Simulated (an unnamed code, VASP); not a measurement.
# One calculation of Al, two programs

```
CELL_PARAMETERS angstrom
-3.21288 -3.21288 3.21288
3.21288 -3.21288 -3.21288
3.21288 3.21288 3.21288
ATOMIC_POSITIONS crystal
Al 0.50967 0.50000 0.94364
Al 0.00000 0.50000 0.00000
Al 0.50000 0.00000 0.00000
Al 0.00000 0.00000 0.00000
Al 0.50000 0.50000 0.50000
Al 0.00000 0.50000 0.50000
Al 0.50000 0.00000 0.50000
Al 0.00000 0.00000 0.50000
```

Alike in both runs: task single point; functional PBEsol; k mesh 14 × 14 × 14; occupations gaussian, width 0.15 eV; no spin polarisation.

```csv
,VASP,unnamed code
version,VASP 6.6.1,unnamed code
potentials or method,"VASP PAW PBE potentials, release 64 (Al)","scalar-relativistic, plane waves, PAW"
plane-wave cutoff (eV),520,420
valence electrons in the cell,24,24
```

```csv
,VASP,unnamed code,unnamed code less VASP
gap on the k mesh at the Fermi level (eV),none,none,-
pressure (GPa),1.0,1.0,-0.06
"traceless stress, the component that is largest in VASP (GPa)",0.89,0.88,-0.005
rms of the force components (eV/Å),0.508,0.505,-0.0027
```

VASP's potentials were made for PBE, not for PBEsol. Atom by atom the forces differ by 0.003 eV/Å (rms over components). A gap of «none» marks a metal or a gap that the smearing closes. The functional is the same, so the differences come from potentials, cutoffs and numerics.

Cost of the runs:

|  | VASP | unnamed code |
| --- | --- | --- |
| wall time | not given | 90 s |
| run on | 1 core | 2 threads |
| processor | virtual AMD Turin | Arm Neoverse V2 |
| launch command | `mpirun -np 1 vasp_std > vasp.out` | `dft run input.yaml --threads 2 --pin off --max-ram 5120MiB --backend cpu --events-out ev --progress --plain --runs-dir out` |

Each run was timed once on a shared host, so it is rough. A time includes anything else that the run computed. The unnamed code was a development build. These times show the scale of the cost.
